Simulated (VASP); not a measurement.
Here is a VASP 6.6.1 calculation.

File INCAR:

```
  PREC = Accurate
  ENCUT = 600
  EDIFF = 1E-6
  ISMEAR = 0
  SIGMA = 0.15
  LREAL = F
  LASPH = T
  NELM = 120
  ALGO = Normal
  ISIF = 2
  LWAVE = F
  LCHARG = F
  GGA = PE
  NBANDS = 39
  GGA_COMPAT = F
```

Contents of KPOINTS:

```
Automatic mesh
0
Gamma
  3 3 2
```

The input POSCAR:

```
Ba2Nb2SiN2
1.0
    5.0622325071      0.0000000000      0.0000000000
   -2.5311162535      4.3840219510      0.0000000000
    0.0000000000      0.0000000000      6.2344951200
Ba Nb Si N
2 2 1 2
Direct
    0.3333333333      0.6666666667      0.0000000000
    0.6666666667      0.3333333333      0.0000000000
    0.3333333333      0.6666666667      0.5000000000
    0.6666666667      0.3333333333      0.5000000000
    0.0000000000      0.0000000000      0.5000000000
    0.0000000000      0.0000000000      0.9018400333
    0.0000000000      0.0000000000      0.0981599667
```

Potentials or basis: VASP PAW PBE potentials, release 64 (Ba_sv, Nb_sv, Si, N).

Launch:

```bash
$ cat potpaw_PBE.64/Ba_sv/POTCAR potpaw_PBE.64/Nb_sv/POTCAR potpaw_PBE.64/Si/POTCAR potpaw_PBE.64/N/POTCAR > POTCAR
$ mpirun -np 1 vasp_std > vasp.out
```

Question: What does it give for the largest force?

Answer: 0.190 eV/Å.

Question: What does it give for the pressure?

Answer: 1.7 GPa.

Question: Predict the band gap on the k mesh.

Answer: Zero (bands 30 and 31 overlap by 0.50 eV).

Forces in eV/Å, atoms in the order of the input:
```
Ba   0.000  0.000  0.000
Ba   0.000  0.000  0.000
Nb   0.000  0.000  0.000
Nb   0.000  0.000  0.000
Si   0.000  0.000  0.000
N    0.000  0.000 -0.190
N    0.000  0.000  0.190
```

Caveat: the k points lie up to 0.50 Å⁻¹ apart; the standard files for N, O and F lose accuracy on very short bonds; spin-orbit coupling is left out, which moves the levels of the heavy elements.

Cost: the PBE single point behind this (7 atoms in its input) took 55 s of wall time on one MPI rank of Intel Xeon (Emerald Rapids). The host was shared, so the time is rough.
